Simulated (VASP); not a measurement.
# ZrO2 (Fm-3m) in VASP: equation of state with revPBE

Aim: the equation of state of ZrO2 with revPBE.

All numbers are computed with VASP 6.6.1; they aren't measurements. Logs are shortened: lines on timing, memory, paths and dates and some standing lists are left out, and cuts for length are marked.

### Step 1. The cell of the first run

The structure is cubic, space group Fm-3m (No. 225). The conventional cell has a = 5.090 Å, b = 5.090 Å, c = 5.090 Å, α = 90.00°, β = 90.00°, γ = 90.00°. Within 2.9 Å of Zr (site symmetry m-3m) lie 8 O at 2.20 Å. Within 2.9 Å of O (site symmetry -43m) lie 4 Zr at 2.20 Å and 6 O at 2.55 Å.

### Step 2. Equation of state, revPBE

POSCAR.step1

```
ZrO2
1.0
    0.0000000000      2.4663080714      2.4663080714
    2.4663080714      0.0000000000      2.4663080714
    2.4663080714      2.4663080714      0.0000000000
Zr O
1 2
Direct
    0.0000000000      0.0000000000      0.0000000000
    0.7500000000      0.7500000000      0.7500000000
    0.2500000000      0.2500000000      0.2500000000
```

POSCAR.step2

```
ZrO2
1.0
    0.0000000000      2.4931178683      2.4931178683
    2.4931178683      0.0000000000      2.4931178683
    2.4931178683      2.4931178683      0.0000000000
Zr O
1 2
Direct
    0.0000000000      0.0000000000      0.0000000000
    0.7500000000      0.7500000000      0.7500000000
    0.2500000000      0.2500000000      0.2500000000
```

POSCAR.step3

```
ZrO2
1.0
    0.0000000000      2.5193631429      2.5193631429
    2.5193631429      0.0000000000      2.5193631429
    2.5193631429      2.5193631429      0.0000000000
Zr O
1 2
Direct
    0.0000000000      0.0000000000      0.0000000000
    0.7500000000      0.7500000000      0.7500000000
    0.2500000000      0.2500000000      0.2500000000
```

POSCAR.step4

```
ZrO2
1.0
    0.0000000000      2.5450727058      2.5450727058
    2.5450727058      0.0000000000      2.5450727058
    2.5450727058      2.5450727058      0.0000000000
Zr O
1 2
Direct
    0.0000000000      0.0000000000      0.0000000000
    0.7500000000      0.7500000000      0.7500000000
    0.2500000000      0.2500000000      0.2500000000
```

POSCAR.step5

```
ZrO2
1.0
    0.0000000000      2.5702730844      2.5702730844
    2.5702730844      0.0000000000      2.5702730844
    2.5702730844      2.5702730844      0.0000000000
Zr O
1 2
Direct
    0.0000000000      0.0000000000      0.0000000000
    0.7500000000      0.7500000000      0.7500000000
    0.2500000000      0.2500000000      0.2500000000
```

POSCAR.step6

```
ZrO2
1.0
    0.0000000000      2.5949887648      2.5949887648
    2.5949887648      0.0000000000      2.5949887648
    2.5949887648      2.5949887648      0.0000000000
Zr O
1 2
Direct
    0.0000000000      0.0000000000      0.0000000000
    0.7500000000      0.7500000000      0.7500000000
    0.2500000000      0.2500000000      0.2500000000
```

POSCAR.step7

```
ZrO2
1.0
    0.0000000000      2.6192424021      2.6192424021
    2.6192424021      0.0000000000      2.6192424021
    2.6192424021      2.6192424021      0.0000000000
Zr O
1 2
Direct
    0.0000000000      0.0000000000      0.0000000000
    0.7500000000      0.7500000000      0.7500000000
    0.2500000000      0.2500000000      0.2500000000
```

INCAR

```
GGA = RE ; ISMEAR = 0
SIGMA = 0.03 ; LWAVE = False
LCHARG = False ; ISIF = 2
NSW = 0 ; ENCUT = 660
PREC = Accurate ; LASPH = True
LREAL = False ; ALGO = Normal
EDIFF = 1E-7 ; NELM = 120
GGA_COMPAT = False ; EFERMI = MIDGAP
```

KPOINTS

```
k-points
0
Gamma
  8 8 8
```

Potentials or basis: VASP PAW PBE potentials, release 64 (Zr_sv_GW, O_GW).

Run with:

```sh
$ cat potpaw_PBE.64/Zr_sv_GW/POTCAR potpaw_PBE.64/O_GW/POTCAR > POTCAR
$ cp POSCAR.step1 POSCAR
$ mpirun -np 1 vasp_std > vasp.out
$ cp POSCAR.step2 POSCAR
$ mpirun -np 1 vasp_std > vasp.out
$ cp POSCAR.step3 POSCAR
$ mpirun -np 1 vasp_std > vasp.out
$ cp POSCAR.step4 POSCAR
$ mpirun -np 1 vasp_std > vasp.out
$ cp POSCAR.step5 POSCAR
$ mpirun -np 1 vasp_std > vasp.out
$ cp POSCAR.step6 POSCAR
$ mpirun -np 1 vasp_std > vasp.out
$ cp POSCAR.step7 POSCAR
$ mpirun -np 1 vasp_std > vasp.out
```

OUTCAR:

```text
GGA = RE
   ISMEAR = 0
   ISIF = 2
   NSW = 0
   ENCUT = 660
   PREC = Accurate
   LASPH = True
   LREAL = False
   EDIFF = 1E-7
   NELM = 120
   EFERMI = MIDGAP

 Found     29 irreducible k-points:

 Following reciprocal coordinates:
            Coordinates               Weight
  0.000000  0.000000  0.000000      1.000000
  0.125000  0.000000  0.000000      8.000000
  0.250000  0.000000  0.000000      8.000000
  0.375000  0.000000  0.000000      8.000000
  0.500000  0.000000  0.000000      4.000000
  0.125000  0.125000  0.000000      6.000000
   k-points           NKPTS =     29   k-points in BZ     NKDIM =     29   number of bands    NBANDS=     16
   number of dos      NEDOS =    301   number of ions     NIONS =      3
   total plane-waves  NPLWV =  32768
   dimension x,y,z NGX =    32 NGY =   32 NGZ =   32
   dimension x,y,z NGXF=    64 NGYF=   64 NGZF=   64
   ions per type =               1   2
   NGX,Y,Z   is equivalent  to a cutoff of  14.36, 14.36, 14.36 a.u.
   NGXF,Y,Z  is equivalent  to a cutoff of  28.72, 28.72, 28.72 a.u.
 SYSTEM =  unknown system
   PREC   = accura    normal or accurate (medium, high low for compatibility)
   ISTART =      0    job   : 0-new  1-cont  2-samecut
   ICHARG =      2    charge: 1-file 2-atom 10-const
   ISPIN  =      1    spin polarized calculation?
   LNONCOLLINEAR =      F non collinear calculations
   LSORBIT =      F    spin-orbit coupling
   LASPH  =      T    aspherical Exc in radial PAW
   ENCUT  =  660.0 eV  48.51 Ry    6.96 a.u.   7.76  7.76  7.76*2*pi/ulx,y,z
   NELM   =    120;   NELMIN=  2; NELMDL=  0     # of ELM steps
   EDIFF  = 0.1E-06   stopping-criterion for ELM
   LREAL  =      F    real-space projection
   EDIFFG = 0.1E-05   stopping-criterion for IOM
   NSW    =      0    number of steps for IOM
   IBRION =     -1    ionic relax: 0-MD 1-quasi-New 2-CG
   NFREE  =      0    steps in history (QN), initial steepest desc. (CG)
   ISIF   =      2    stress and relaxation
   ISYM   =      2    0-nonsym 1-usesym 2-fastsym
   POTIM  = 0.5000    time-step for ionic-motion
   TEBEG  =    0.0;   TEEND  =   0.0 temperature during run

   SCALEE = 1.0000    scale energy and forces
   PSTRESS=    0.0 pullay stress
   NELECT =      24.0000    total number of electrons
   NUPDOWN=      -1.0000    fix difference up-down
   EMIN   =  10.00;   EMAX   =-10.00  energy-range for DOS
   EFERMI =   0.00;   METHOD = MIDGAP
   ISMEAR =     0;   SIGMA  =   0.03  broadening in eV -4-tet -1-fermi 0-gaus
   EFERMI_NEDOS =   21; number of points for ismear=-14 and -15
   IALGO  =     38    algorithm
   IMIX   =      4    mixing-type and parameters
     AMIX     =   0.40;   BMIX     =  1.00
     AMIX_MAG =   1.60;   BMIX_MAG =  1.00
  volume/ion in A,a.u.               =      11.98        80.84
  Fermi-wavevector in a.u.,A,eV,Ry     =   1.430956  2.704114 27.859759  2.047635
  Thomas-Fermi vector in A             =   2.550745
   LORBIT       =      0    0 simple, 1 ext, 2 COOP (PROOUT), +10 PAW based schemes
   GGA     = RE    functional components
   LHFCALC =     F    Hartree Fock is set to
   AEXX    =    0.0000 exact exchange contribution
   IVDW    =     0    specifies the selected vdW correction
   LEPSILON=     F    determine dielectric tensor
   LRPA    =     F    only Hartree local field effects (RPA)

   CSHIFT  =0.1000    complex shift for real part using Kramers Kronig

   OMEGAMAX=  -1.0    maximum frequency
 non-spin polarized calculation
 Gauss-broadening in eV      SIGMA  =   0.03
  energy-cutoff  :      660.00
  volume of cell :       35.94
 maximum number of plane-waves:      1411
   NGX = 15   NGY = 15   NGZ = 15

 number of electron      24.0000004 magnetization

 Free energy of the ion-electron system (eV)
  ---------------------------------------------------
  ext. energy  EPLUGINS =         0.00000000
  ---------------------------------------------------
  free energy    TOTEN  =       -29.11162629 eV

  energy without entropy =      -29.11162629  energy(sigma->0) =      -29.11162629

 E-fermi :   7.8631     XC(G=0): -11.1574

 val. band max:        6.2877274497   @ k =   0.5000   0.5000   0.0000
 cond. band min:       9.4385349871   @ k =   0.0000   0.0000   0.0000
 fundamental gap:      3.1508075374
 Fermi energy:         7.8631312184

 k-point     1 :       0.0000    0.0000    0.0000
  band No.  band energies     occupation
      1     -42.2505      2.00000
      2     -20.0625      2.00000
      3     -20.0625      2.00000
      4     -20.0625      2.00000
      5     -11.5651      2.00000
      6      -9.3471      2.00000
[... 8 lines left out ...]
     15      12.3761      0.00000
     16      14.6392      0.00000

 k-point     2 :       0.1250    0.0000    0.0000
  band No.  band energies     occupation
      1     -42.2462      2.00000
      2     -20.1340      2.00000
      3     -20.0695      2.00000
      4     -20.0695      2.00000
      5     -11.3974      2.00000
      6      -9.4721      2.00000
[... 8 lines left out ...]
     15      12.8424      0.00000
     16      14.2148      0.00000

 k-point     3 :       0.2500    0.0000    0.0000
  band No.  band energies     occupation
      1     -42.2359      2.00000
      2     -20.2988      2.00000
      3     -20.0864      2.00000
      4     -20.0864      2.00000
      5     -11.0163      2.00000
      6      -9.7206      2.00000
[... 8 lines left out ...]
     15      12.5321      0.00000
     16      14.0925      0.00000

 k-point     4 :       0.3750    0.0000    0.0000
  band No.  band energies     occupation
      1     -42.2257      2.00000
      2     -20.4541      2.00000
      3     -20.1033      2.00000
      4     -20.1033      2.00000
      5     -10.7362      2.00000
      6      -9.8286      2.00000
[... 8 lines left out ...]
     15      11.7980      0.00000
     16      13.8949      0.00000

 k-point     5 :       0.5000    0.0000    0.0000
  band No.  band energies     occupation
      1     -42.2214      2.00000
      2     -20.5160      2.00000
      3     -20.1102      2.00000
      4     -20.1102      2.00000
      5     -10.6870      2.00000
      6      -9.7950      2.00000
[... 8 lines left out ...]
     15      11.6073      0.00000
     16      13.8664      0.00000

 k-point     6 :       0.1250    0.1250    0.0000
  band No.  band energies     occupation
      1     -42.2448      2.00000
      2     -20.1416      2.00000
      3     -20.0799      2.00000
      4     -20.0799      2.00000
      5     -11.3379      2.00000
      6      -9.5157      2.00000
[... 8 lines left out ...]
     15      13.0669      0.00000
     16      14.2010      0.00000

 [... further k-points ...]
[... 5 lines left out ...]
  --------------------------------------------------------------------------------------
  -------------------------------------------------------------------------------------
  Total       -2.6273341     -2.6273341     -2.6273341      0.0000000      0.0000000      0.0000000
  in kB     -117.1301791   -117.1301791   -117.1301791      0.0000000      0.0000000      0.0000000
  external PRESSURE =    -117.1301791 kB  Pullay stress =       0.0000000 kB

 VOLUME and BASIS-vectors are now :
 -----------------------------------------------------------------------------
  energy-cutoff  :      660.00
  volume of cell :       35.94
      direct lattice vectors                 reciprocal lattice vectors
     0.000000000  2.619242402  2.619242402    -0.190894894  0.190894894  0.190894894
     2.619242402  0.000000000  2.619242402     0.190894894 -0.190894894  0.190894894
     2.619242402  2.619242402  0.000000000     0.190894894  0.190894894 -0.190894894

 POSITION                                       TOTAL-FORCE (eV/Angst)
 -----------------------------------------------------------------------------------
      0.00000      0.00000      0.00000         0.000000      0.000000     -0.000000
      3.92886      3.92886      3.92886         0.000000      0.000000      0.000000
      1.30962      1.30962      1.30962        -0.000000     -0.000000     -0.000000
 -----------------------------------------------------------------------------------
    total drift:                                0.000000     -0.000000      0.000000

  FREE ENERGIE OF THE ION-ELECTRON SYSTEM (eV)
  ---------------------------------------------------
  free  energy   TOTEN  =       -29.1116262869 eV

  energy  without entropy=      -29.1116262869  energy(sigma->0) =      -29.11162629
```

Run time: 1.7 min. Hardware: 1 thread of Intel Xeon 6975P-C (Granite Rapids), shared host; peak memory 0.19 GiB.

Results:

```
Equilibrium volume                      : 11.32 Å³/atom
Bulk modulus                            : 226 GPa
Pressure derivative of the bulk modulus : 4.2
```

Energy against volume, from the lowest point:
```tsv
volume (Å³/atom)	energy (meV/atom)
10.001	134.01
10.331	71.22
10.661	29.90
10.990	7.02
11.320	0.00
11.650	6.51
11.979	24.75
```

Caveat: the PAW data sets were made with another functional, which shifts forces and pressure a little.
